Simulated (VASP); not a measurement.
AlN, 4 atoms in the cell. Symmetry: P6_3mc, No. 186, hexagonal system. The conventional cell has a = 3.113 Å, b = 3.113 Å, c = 4.981 Å, α = 90.00°, β = 90.00°, γ = 120.00°. Within 2.5 Å of Al (site symmetry 3m) lie 4 N at 1.89 Å. N (site symmetry 3m) has 4 Al at 1.89 Å within 2.5 Å. 

```yaml
Program: VASP 6.6.1
Task: single point
Functional: r2SCAN
Potentials_or_basis: VASP PAW PBE potentials, release 64 (Al, N)
Cutoff: 660 eV
k_mesh: 12 × 12 × 4
Occupations: gaussian, width 0.01 eV
Spin: no spin polarisation
Dipole_correction: no
Further_INCAR_settings: ALGO = Normal; EDIFF = 1e-06; NBANDS = 16
```

Potentials or basis: VASP PAW PBE potentials, release 64 (Al, N).

Launch:

```sh
$ cat potpaw_PBE.64/Al/POTCAR potpaw_PBE.64/N/POTCAR > POTCAR
$ cp INCAR.step1 INCAR
$ mpirun -np 1 vasp_std > vasp.out
$ cp INCAR.step2 INCAR
$ mpirun -np 1 vasp_std > vasp.out
```

Hardware: 1 thread of Intel Xeon 8259CL (shared host).

How long does it take, and how much memory?

Run time: 5.1 min on 1 thread of Intel Xeon 8259CL, on a shared host, peak memory 0.21 GiB. Counts: k points 57.
